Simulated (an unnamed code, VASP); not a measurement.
## Two plane-wave programs on IrO2

```
Ir O
1.0
     4.50510    0.00000    0.00000
     0.00000    4.50510    0.00000
     0.00000    0.00000    3.15860
Ir O
2 4
Direct
  0.00000 0.00000 0.00000
  0.50000 0.50000 0.50000
  0.30770 0.30770 0.00000
  0.19230 0.80770 0.50000
  0.69230 0.69230 0.00000
  0.80770 0.19230 0.50000
```

Alike in both runs: task single point; functional r2SCAN; k mesh 5 × 5 × 6; occupations fermi-dirac, width 0.03 eV; collinear spin.

|  | VASP | unnamed code |
| --- | --- | --- |
| version | VASP 6.6.1 | unnamed code |
| potentials or method | VASP PAW PBE potentials, release 64 (Ir, O) | PAW, plane waves, scalar-relativistic |
| plane-wave cutoff (eV) | 660 | 500 |
| valence electrons in the cell | 42 | 58 |

The unnamed code gave:

```
pressure (GPa)                                                : -1.8
traceless stress, the component that is largest in VASP (GPa) : 0.26
rms of the force components (eV/Å)                            : 0.048
net moment per atom (μB)                                      : 0.05
size of the moment on the site where the two differ most (μB) : 0.07
```

Task: Estimate VASP's values.

Result: Pressure (GPa): 2.1; traceless stress, the component that is largest in VASP (GPa): 1.26; rms of the force components (eV/Å): 0.040; net moment per atom (μB): 0.00; size of the moment on the site where the two differ most (μB): 0.00.

VASP's potentials were made for PBE, not for r2SCAN. Site moments also hang on the region over which each program counts them. Atom by atom the forces differ by 0.008 eV/Å (rms over components). VASP's potentials hold 42 valence electrons a cell and the unnamed code's 58, so a difference there can come from the potentials and not from the codes. The unnamed code's warnings: no starting moments.

Neither program's run includes spin-orbit coupling.
